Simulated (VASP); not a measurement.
# Si (a cell with a defect) in VASP: notebook

Runs on Si (a cell with a defect). Level: PBE. Tasks: single point.

Everything below comes from runs of VASP 6.6.1. Logs are shortened: lines on timing, memory, paths and dates and some standing lists are left out, and cuts for length are marked.

## (1) The cell of the first run

The cell holds a defect, 17 atoms: a = 7.679 Å, b = 7.679 Å, c = 7.679 Å, α = 60.00°, β = 60.00°, γ = 60.00°.

## (2) Single point, PBE

File INCAR:

```
ALGO = Normal
EDIFF = 1E-6
ENCUT = 400
GGA = PE
GGA_COMPAT = F
ISIF = 2
ISMEAR = 0
LASPH = T
LCHARG = T
LELF = T
LREAL = F
LVHAR = T
LWAVE = F
NBANDS = 48
NELM = 120
PREC = Accurate
SIGMA = 0.05
```

File KPOINTS:

```
k-points
0
Gamma
  2 2 2
```

File POSCAR:

```
Si
1.0
    0.0000000000      5.4300000000      5.4300000000
    5.4300000000      0.0000000000      5.4300000000
    5.4300000000      5.4300000000      0.0000000000
Si
17
Direct
    0.0019701657      0.0053729282     -0.0155981584
    0.1250957643      0.1270992634      0.1184596685
   -0.0125236648     -0.0134218232      0.4924921731
    0.1098597606      0.1104104052      0.6166516575
    0.0009395028      0.4990945672      0.0054418969
    0.1312982505      0.6199978821      0.1261072744
    0.0067857274      0.4777509208      0.5117326888
    0.1284869245      0.6132047882      0.6334721915
    0.4974766114      0.0027235727      0.0025335175
    0.6179667587      0.1329822284      0.1239277164
    0.4776796501      0.0065267956      0.5079360037
    0.6135355433      0.1273751381      0.6301773481
    0.5026364641      0.5040139963      0.0082631676
    0.6272697974      0.6290023941      0.1321841621
    0.5003092081      0.4992151013      0.5058360958
    0.6201456722      0.6202176796      0.6368222836
    0.8569132597      0.8560751381      0.3642627993
```

Potentials or basis: VASP PAW PBE potentials, release 64 (Si).

Launch:

```bash
$ cat potpaw_PBE.64/Si/POTCAR > POTCAR
$ mpirun -np 1 vasp_std > vasp.out
```

OUTCAR:

```text
EDIFF = 1E-6
   ENCUT = 400
   GGA = PE
   ISIF = 2
   ISMEAR = 0
   LASPH = T
   LREAL = F
   NELM = 120
   PREC = Accurate

 ion  position               nearest neighbor table
   1  0.002  0.005  0.984-   4 2.32   2 2.38  17 2.40  10 2.41   6 2.42
   2  0.125  0.127  0.118-   5 2.33   9 2.34   3 2.35   1 2.38  17 2.93
   3  0.987  0.987  0.492-   4 2.32   8 2.35  12 2.35   2 2.35  17 2.44
   4  0.110  0.110  0.617-   1 2.32   7 2.32  11 2.32   3 2.32
   5  0.001  0.499  0.005-   6 2.33   8 2.33   2 2.33  14 2.34
   6  0.131  0.620  0.126-  13 2.33   5 2.33   1 2.42   7 2.42  17 2.59
   7  0.007  0.478  0.512-   4 2.32   8 2.38  17 2.39   6 2.42  16 2.43
   8  0.128  0.613  0.633-  15 2.33   5 2.33   3 2.35   7 2.38  17 2.94
   9  0.497  0.003  0.003-  10 2.33  12 2.34   2 2.34  14 2.34
  10  0.618  0.133  0.124-  13 2.33   9 2.33   1 2.41  11 2.41  17 2.62
  11  0.478  0.007  0.508-   4 2.32  12 2.38  17 2.39  10 2.41  16 2.42
  12  0.614  0.127  0.630-  15 2.33   9 2.34   3 2.35  11 2.38  17 2.92
  13  0.503  0.504  0.008-  10 2.33   6 2.33  16 2.33  14 2.34
  14  0.627  0.629  0.132-  13 2.34  15 2.34   5 2.34   9 2.34
  15  0.500  0.499  0.506-  16 2.33   8 2.33  12 2.33  14 2.34
  16  0.620  0.620  0.637-  13 2.33  15 2.33  11 2.42   7 2.43  17 2.58
  17  0.857  0.856  0.364-   7 2.39  11 2.39   1 2.40   3 2.44  16 2.58   6 2.59  10 2.62  12 2.92
                             2 2.93   8 2.94

  LATTYP: Found a face centered cubic cell.
 ALAT       =    10.8600000000

  Lattice vectors:

 A1 = (   0.0000000000,   5.4300000000,   5.4300000000)
 A2 = (   5.4300000000,   0.0000000000,   5.4300000000)
 A3 = (   5.4300000000,   5.4300000000,   0.0000000000)

Analysis of symmetry for initial positions (statically):
=====================================================================
 Subroutine PRICEL returns:
 Original cell was already a primitive cell.

 Routine SETGRP: Setting up the symmetry group for a
 face centered cubic supercell.

 Subroutine GETGRP returns: Found  1 space group operations
 (whereof  1 operations were pure point group operations)
 out of a pool of 48 trial point group operations.

The static configuration has the point symmetry C_1 .

Analysis of symmetry for dynamics (positions and initial velocities):
=====================================================================
 Subroutine PRICEL returns:
 Original cell was already a primitive cell.

 Routine SETGRP: Setting up the symmetry group for a
 face centered cubic supercell.

 Subroutine GETGRP returns: Found  1 space group operations
 (whereof  1 operations were pure point group operations)
 out of a pool of 48 trial point group operations.

The dynamic configuration has the point symmetry C_1 .

 Subroutine INISYM returns: Found  1 space group operations
 (whereof  1 operations are pure point group operations),
 and found     1 'primitive' translations

----------------------------------------------------------------------------------------

                                     Primitive cell

  volume of cell :     320.2060

  direct lattice vectors                    reciprocal lattice vectors
     0.000000000  5.430000000  5.430000000    -0.092081031  0.092081031  0.092081031
     5.430000000  0.000000000  5.430000000     0.092081031 -0.092081031  0.092081031
     5.430000000  5.430000000  0.000000000     0.092081031  0.092081031 -0.092081031

  length of vectors
     7.679179644  7.679179644  7.679179644     0.159489025  0.159489025  0.159489025

  position of ions in fractional coordinates (direct lattice)
     0.001970166  0.005372928  0.984401842
     0.125095764  0.127099263  0.118459669
     0.987476335  0.986578177  0.492492173
     0.109859761  0.110410405  0.616651658
     0.000939503  0.499094567  0.005441897
     0.131298251  0.619997882  0.126107274
[... 9 lines left out ...]
     0.620145672  0.620217680  0.636822284
     0.856913260  0.856075138  0.364262799

  ion indices of the primitive-cell ions
   primitive index   ion index
                 1           1
                 2           2
                 3           3
                 4           4
                 5           5
                 6           6
[... 9 lines left out ...]
                16          16
                17          17

----------------------------------------------------------------------------------------

 KPOINTS: k-points

Automatic generation of k-mesh.
 Grid dimensions read from file:
 generate k-points for:    2    2    2

 Generating k-lattice:

  Cartesian coordinates                     Fractional coordinates (reciprocal lattice)
    -0.046040516  0.046040516  0.046040516     0.500000000  0.000000000  0.000000000
     0.046040516 -0.046040516  0.046040516     0.000000000  0.500000000  0.000000000
     0.046040516  0.046040516 -0.046040516     0.000000000  0.000000000  0.500000000

  Length of vectors
     0.079744512  0.079744512  0.079744512

  Shift w.r.t. Gamma in fractional coordinates (k-lattice)
     0.000000000  0.000000000  0.000000000

 Subroutine IBZKPT returns following result:
 ===========================================

 Found      8 irreducible k-points:

 Following reciprocal coordinates:
            Coordinates               Weight
  0.000000  0.000000  0.000000      1.000000
  0.500000  0.000000  0.000000      1.000000
  0.000000  0.500000  0.000000      1.000000
  0.000000  0.000000  0.500000      1.000000
  0.500000  0.500000  0.500000      1.000000
  0.500000  0.500000  0.000000      1.000000
  0.000000  0.500000  0.500000      1.000000
  0.500000  0.000000  0.500000      1.000000
   k-points           NKPTS =      8   k-points in BZ     NKDIM =      8   number of bands    NBANDS=     48
   number of dos      NEDOS =    301   number of ions     NIONS =     17
   total plane-waves  NPLWV = 125000
   dimension x,y,z NGX =    50 NGY =   50 NGZ =   50
   dimension x,y,z NGXF=   100 NGYF=  100 NGZF=  100
   ions per type =              17
   NGX,Y,Z   is equivalent  to a cutoff of  10.82, 10.82, 10.82 a.u.
   NGXF,Y,Z  is equivalent  to a cutoff of  21.65, 21.65, 21.65 a.u.
 SYSTEM =  unknown system
   PREC   = accura    normal or accurate (medium, high low for compatibility)
   ISTART =      0    job   : 0-new  1-cont  2-samecut
   ICHARG =      2    charge: 1-file 2-atom 10-const
   ISPIN  =      1    spin polarized calculation?
   LNONCOLLINEAR =      F non collinear calculations
   LSORBIT =      F    spin-orbit coupling
   LASPH  =      T    aspherical Exc in radial PAW
   ENCUT  =  400.0 eV  29.40 Ry    5.42 a.u.  12.52 12.52 12.52*2*pi/ulx,y,z
   NELM   =    120;   NELMIN=  2; NELMDL= -5     # of ELM steps
   EDIFF  = 0.1E-05   stopping-criterion for ELM
   LREAL  =      F    real-space projection
   EDIFFG = 0.1E-04   stopping-criterion for IOM
   NSW    =      0    number of steps for IOM
   IBRION =     -1    ionic relax: 0-MD 1-quasi-New 2-CG
   NFREE  =      0    steps in history (QN), initial steepest desc. (CG)
   ISIF   =      2    stress and relaxation
   ISYM   =      2    0-nonsym 1-usesym 2-fastsym
   POTIM  = 0.5000    time-step for ionic-motion
   TEBEG  =    0.0;   TEEND  =   0.0 temperature during run
   PSTRESS=    0.0 pullay stress
   NELECT =      68.0000    total number of electrons
   NUPDOWN=      -1.0000    fix difference up-down
   EMIN   =  10.00;   EMAX   =-10.00  energy-range for DOS
   EFERMI =   0.00;   METHOD = LEGACY
   ISMEAR =     0;   SIGMA  =   0.05  broadening in eV -4-tet -1-fermi 0-gaus
   EFERMI_NEDOS =   21; number of points for ismear=-14 and -15
   IALGO  =     38    algorithm
   IMIX   =      4    mixing-type and parameters
     AMIX     =   0.40;   BMIX     =  1.00
     AMIX_MAG =   1.60;   BMIX_MAG =  1.00
  volume/ion in A,a.u.               =      18.84       127.11
  Fermi-wavevector in a.u.,A,eV,Ry     =   0.976715  1.845724 12.979587  0.953973
  Thomas-Fermi vector in A             =   2.107356
   LORBIT       =      0    0 simple, 1 ext, 2 COOP (PROOUT), +10 PAW based schemes
   GGA     = PE    functional components
   LHFCALC =     F    Hartree Fock is set to
   AEXX    =    0.0000 exact exchange contribution
   IVDW    =     0    specifies the selected vdW correction
   LEPSILON=     F    determine dielectric tensor
   LRPA    =     F    only Hartree local field effects (RPA)
 non-spin polarized calculation
 Gauss-broadening in eV      SIGMA  =   0.05
  energy-cutoff  :      400.00
  volume of cell :      320.21
 maximum number of plane-waves:      5817
   NGX = 25   NGY = 25   NGZ = 25

 number of electron      67.9999999 magnetization

 Free energy of the ion-electron system (eV)
  ---------------------------------------------------
  ext. energy  EPLUGINS =         0.00000000
  ---------------------------------------------------
  free energy    TOTEN  =       -87.89321463 eV

  energy without entropy =      -87.88347648  energy(sigma->0) =      -87.88834555

 E-fermi :   6.8898     XC(G=0):  -9.6803

 val. band max:        6.7617711195   @ k =   0.0000   0.0000   0.0000
 cond. band min:       6.8977689688   @ k =   0.5000   0.0000   0.5000
 fundamental gap:      0.1359978494
 Fermi energy:         6.8898226441

 k-point     1 :       0.0000    0.0000    0.0000
  band No.  band energies     occupation
      1      -6.3025      2.00000
      2      -3.8172      2.00000
      3      -3.6336      2.00000
      4      -3.6292      2.00000
      5      -3.5369      2.00000
      6      -2.7687      2.00000
[... 38 lines left out ...]
     45       8.2157      0.00000
     46       8.9459      0.00000

 k-point     2 :       0.5000    0.0000    0.0000
  band No.  band energies     occupation
      1      -5.8874      2.00000
      2      -4.9672      2.00000
      3      -3.5964      2.00000
      4      -3.4400      2.00000
      5      -3.3297      2.00000
      6      -2.9625      2.00000
[... 286 lines left out ...]
 k-point     8 :       0.5000    0.0000    0.5000
  band No.  band energies     occupation
      1      -5.7579      2.00000
      2      -4.7195      2.00000
      3      -4.0022      2.00000
      4      -3.8802      2.00000
      5      -3.8448      2.00000
      6      -3.6294      2.00000
[... 38 lines left out ...]
     45      10.1410      0.00000
     46      10.3016      0.00000
 [bands above 46 left out]

------------------------ aborting loop because EDIFF is reached ----------------------------------------

  FORCE on cell =-STRESS in cart. coord.  units (eV):
  Direction    XX          YY          ZZ          XY          YZ          ZX
  --------------------------------------------------------------------------------------
  -------------------------------------------------------------------------------------
  Total       10.2096884      9.9974430     10.2772104     -0.4368849     -0.4189133     -0.3133398
  in kB       51.0850223     50.0230346     51.4228739     -2.1859900     -2.0960676     -1.5678217
  external PRESSURE =      50.8436436 kB  Pullay stress =       0.0000000 kB

 VOLUME and BASIS-vectors are now :
 -----------------------------------------------------------------------------
  energy-cutoff  :      400.00
  volume of cell :      320.21
      direct lattice vectors                 reciprocal lattice vectors
     0.000000000  5.430000000  5.430000000    -0.092081031  0.092081031  0.092081031
     5.430000000  0.000000000  5.430000000     0.092081031 -0.092081031  0.092081031
     5.430000000  5.430000000  0.000000000     0.092081031  0.092081031 -0.092081031

 POSITION                                       TOTAL-FORCE (eV/Angst)
 -----------------------------------------------------------------------------------
      5.37448      5.35600      0.03987         0.018906      0.036530     -0.095397
      1.33339      1.32251      1.36942        -0.000935      0.003648     -0.034610
      8.03135      8.03623     10.71912         0.087424      0.079984      0.089088
      3.94795      3.94496      1.19607         0.056765      0.067447      0.061025
      2.73963      0.03465      2.71519        -0.041275     -0.020394     -0.018584
      4.05135      1.39771      4.07954        -0.048305     -0.018792     -0.019072
[... 9 lines left out ...]
      6.82573      6.82534      6.73517        -0.018935     -0.009972     -0.034697
      6.62644      6.63099      9.30153         0.150916      0.132513      0.165725
 -----------------------------------------------------------------------------------
    total drift:                                0.000023      0.000031      0.000225

  FREE ENERGIE OF THE ION-ELECTRON SYSTEM (eV)
  ---------------------------------------------------
  free  energy   TOTEN  =       -87.8932146288 eV

  energy  without entropy=      -87.8834764790  energy(sigma->0) =      -87.88834555
```

It took 1.9 min on 1 thread of Intel Xeon 8481C, shared host; peak memory 0.34 GiB.

What came out:

```
Free energy            : -87.8932 eV
Pressure               : 5.1 GPa
Largest force          : 0.260 eV/Å
Band gap on the k mesh : zero (bands 34 and 35 overlap by 0.16 eV)
```

Forces in eV/Å, atoms in the order of the input:
```
Si   0.019  0.037 -0.095
Si  -0.001  0.004 -0.035
Si   0.087  0.080  0.089
Si   0.057  0.067  0.061
Si  -0.041 -0.020 -0.019
Si  -0.048 -0.019 -0.019
Si   0.025 -0.128  0.003
Si   0.005 -0.050 -0.001
Si  -0.014 -0.027 -0.022
Si  -0.020 -0.039 -0.014
Si  -0.105  0.041  0.004
Si  -0.028  0.005 -0.005
Si  -0.033 -0.029 -0.023
Si  -0.022 -0.022 -0.023
Si  -0.013 -0.021 -0.032
Si  -0.019 -0.010 -0.035
Si   0.151  0.133  0.166
```

Caveat: the k points lie up to 0.50 Å⁻¹ apart.

(Part 1 of 3 ends here.)

The gap in the log of VASP goes by the Fermi energy; the results here count the filled bands.